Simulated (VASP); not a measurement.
**GeSe5: single point with PBE**

The system is GeSe5.

```
CELL_PARAMETERS angstrom
3.54067 0.00000 0.00000
-1.77034 3.06631 0.00000
0.00000 0.00000 14.82302
ATOMIC_POSITIONS crystal
Ge 0.00000 0.00000 0.00000
Se 0.66667 0.33333 0.88678
Se 0.00000 0.00000 0.62048
Se 0.66667 0.33333 0.50000
Se 0.00000 0.00000 0.37952
Se 0.66667 0.33333 0.11322
```

The cell was generated, and may not be a known phase.

```
Program                : VASP 6.6.1
Task                   : single point
Functional             : PBE
Potentials or basis    : VASP PAW PBE potentials, release 64 (Ge_d, Se)
Cutoff                 : 500 eV
k mesh                 : 6 × 6 × 1
Occupations            : gaussian, width 0.2 eV
Spin                   : no spin polarisation
Dipole correction      : no
Further INCAR settings : ALGO = Normal; EDIFF = 1e-06; NBANDS = 31
```

```
Pressure               : 0.5 GPa
Largest force          : 0.090 eV/Å
Band gap on the k mesh : zero (bands 22 and 23 overlap by 1.08 eV)
```

Forces on the atoms (eV/Å):
```
Ge   0.000  0.000  0.000
Se   0.000  0.000 -0.090
Se   0.000  0.000  0.071
Se   0.000  0.000  0.000
Se   0.000  0.000 -0.071
Se   0.000  0.000  0.090
```

Stress tensor (GPa, compression positive):
```
0.33 0.00 0.00
0.00 0.33 0.00
0.00 0.00 0.72
```

Levels at points of the mesh, in eV from the Fermi level:
```
           k point  band 19  band 20  band 21  band 22  band 23  band 24  band 25  band 26
(0.00, 0.00, 0.00)     0.13     0.13     0.46     0.46     0.62     0.91     0.91     1.46
(0.50, 0.00, 0.00)    -1.58    -1.00    -0.72    -0.63    -0.62     0.56     0.79     1.62
```

Run time: 48 s on 1 thread of Intel Xeon 8481C (shared host), peak memory 0.27 GiB.

Caveat: the k points lie up to 0.42 Å⁻¹ apart, too coarse for converged energies and pressures of a metal; this functional lacks dispersion, which binds layers or chains, so the pressure and a relaxed spacing across them are unreliable.
